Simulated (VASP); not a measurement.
A run of VASP 6.6.1:

POSCAR

```
OsBrCl
1.0
    3.5406920211      0.0000000000      0.0000000000
   -1.7703460106      3.0663292372      0.0000000000
    0.0000000000      0.0000000000     30.3612913624
Os Cl Br
1 1 1
Direct
    0.3333333333      0.6666666667      0.2897904375
    0.6666666667      0.3333333333      0.3504258588
    0.6666666667      0.3333333333      0.2490739410
```

The input INCAR.step1:

```
SYSTEM = OsBrCl
  PREC = Accurate
  ENCUT = 520
  ISMEAR = 0
  SIGMA = 0.01
  LREAL = .FALSE.
  LASPH = .TRUE.
  NELM = 60
  LDIPOL = .TRUE.
  IDIPOL = 3
  DIPOL = 0.5 0.5 0.296
  NBANDS = 18
  GGA = PE
  ALGO = Normal
  EDIFF = 1E-4
  LWAVE = .TRUE.
  LCHARG = .FALSE.
```

INCAR.step2

```
SYSTEM = OsBrCl
  PREC = Accurate
  ENCUT = 520
  EDIFF = 1E-6
  ISMEAR = 0
  SIGMA = 0.01
  LREAL = .FALSE.
  LASPH = .TRUE.
  NELM = 60
  ALGO = Normal
  ISIF = 2
  LWAVE = .FALSE.
  LCHARG = .FALSE.
  LDIPOL = .TRUE.
  IDIPOL = 3
  DIPOL = 0.5 0.5 0.296
  METAGGA = R2SCAN
  LMIXTAU = .TRUE.
  NBANDS = 18
  ISTART = 1
```

The input KPOINTS:

```
regular mesh
0
G
  12 12 1
  0 0 0
```

Potentials or basis: VASP PAW PBE potentials, release 64 (Os, Cl, Br).

Command:

```console
$ cat potpaw_PBE.64/Os/POTCAR potpaw_PBE.64/Cl/POTCAR potpaw_PBE.64/Br/POTCAR > POTCAR
$ cp INCAR.step1 INCAR
$ mpirun -np 1 vasp_std > vasp.out
$ cp INCAR.step2 INCAR
$ mpirun -np 1 vasp_std > vasp.out
```

Hardware: 1 thread of Intel(R) Xeon(R) Platinum 8259CL CPU @ 2.50GHz (Skylake/Cascade Lake), on a shared host.

Estimate the wall time of this run.

Wall time 15 min on 1 thread of Intel(R) Xeon(R) Platinum 8259CL CPU @ 2.50GHz (Skylake/Cascade Lake) (shared host), peak memory 0.56 GiB. Counts: k points 19.
